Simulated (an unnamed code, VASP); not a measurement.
**MgCd2S3: VASP beside the unnamed code**

Contents of INCAR:

```
ALGO = Normal
EDIFF = 1E-7
ENCUT = 520
GGA = PE
ISIF = 2
ISMEAR = 0
LASPH = True
LCHARG = False
LREAL = False
LWAVE = False
NBANDS = 31
NELM = 80
PREC = Accurate
SIGMA = 0.1
```

File KPOINTS:

```
k-points
0
Gamma
  6 6 4
```

Contents of POSCAR:

```
MgCd2S3
1.0
    4.2427444000      0.0000000000      0.0000000000
   -2.1213722000      3.6743244300      0.0000000000
    0.0000000000      0.0000000000      7.4502277200
Mg Cd S
1 2 3
Direct
    0.0000000000      0.0000000000      0.5000000000
    0.6666666700      0.3333333300      0.1857560900
    0.3333333300      0.6666666700      0.8142439100
    0.6666666700      0.3333333300      0.8504758500
    0.3333333300      0.6666666700      0.1495241500
    0.0000000000      0.0000000000      0.0000000000
```

Input for the unnamed code:

```yaml
crystal:
  lattice:
    - [4.2427444, 0.0, 0.0]
    - [-2.1213722, 3.67432443, 0.0]
    - [0.0, 0.0, 7.45022772]
  atoms:
    - { symbol: Mg, position: [0.0, 0.0, 0.5] }
    - { symbol: Cd, position: [0.66666667, 0.33333333, 0.18575609] }
    - { symbol: Cd, position: [0.33333333, 0.66666667, 0.81424391] }
    - { symbol: S, position: [0.66666667, 0.33333333, 0.85047585] }
    - { symbol: S, position: [0.33333333, 0.66666667, 0.14952415] }
    - { symbol: S, position: [0.0, 0.0, 0.0] }
basis:
  ecutwfc: 420
kpoints:
  mp_grid: { grid: [6, 6, 4] }
hamiltonian:
  xc: pbe
scf:
  occupations: { method: gaussian, width: 0.1 }
  lower_state_search: "off"
output:
  forces: true
  stress: true
  eigenvalues: true
```

Change from the starting cell: species swapped into the Ca2H3Br type (P-3m1, No. 164).

Alike in both runs: task single point; functional PBE; k mesh 6 × 6 × 4; occupations gaussian, width 0.1 eV; no spin polarisation.

|  | VASP | unnamed code |
| --- | --- | --- |
| version | VASP 6.6.1 | unnamed code |
| potentials or method | VASP PAW PBE potentials, release 64 (Mg, Cd, S) | scalar-relativistic, plane waves, PAW |
| plane-wave cutoff (eV) | 520 | 420 |
| valence electrons in the cell | 44 | 68 |

```tsv
	VASP	unnamed code	unnamed code less VASP
gap on the k mesh at the Fermi level (eV)	none	none	-
pressure (GPa)	20.3	19.7	-0.62
traceless stress, the component that is largest in VASP (GPa)	-4.02	-3.88	+0.132
rms of the force components (eV/Å)	1.258	1.225	-0.0324
```

Atom by atom the forces differ by 0.037 eV/Å (rms over components). A gap of «none» marks a metal or a gap that the smearing closes. The functional is the same, so the differences come from potentials, cutoffs and numerics. VASP's potentials hold 44 valence electrons a cell and the unnamed code's 68, so a difference there can come from the potentials and not from the codes.

Run times:

|  | VASP | unnamed code |
| --- | --- | --- |
| wall time | not given | 11 s |
| run on | 1 core | 1 thread |
| processor | Intel Xeon 6975P-C (Granite Rapids) | Intel Xeon at 2.5 GHz (Skylake/Cascade Lake) |
| launch command | `mpirun -np 1 vasp_std > vasp.out` | `dft run input.yaml --threads 1 --pin off --max-ram 2560MiB --backend cpu --events-out ev --progress --plain --runs-dir out` |

Each run was timed once on a host shared with other jobs, which can slow it. A run may also have computed things that aren't shown. The unnamed code was a development build. These times show the scale of the cost.
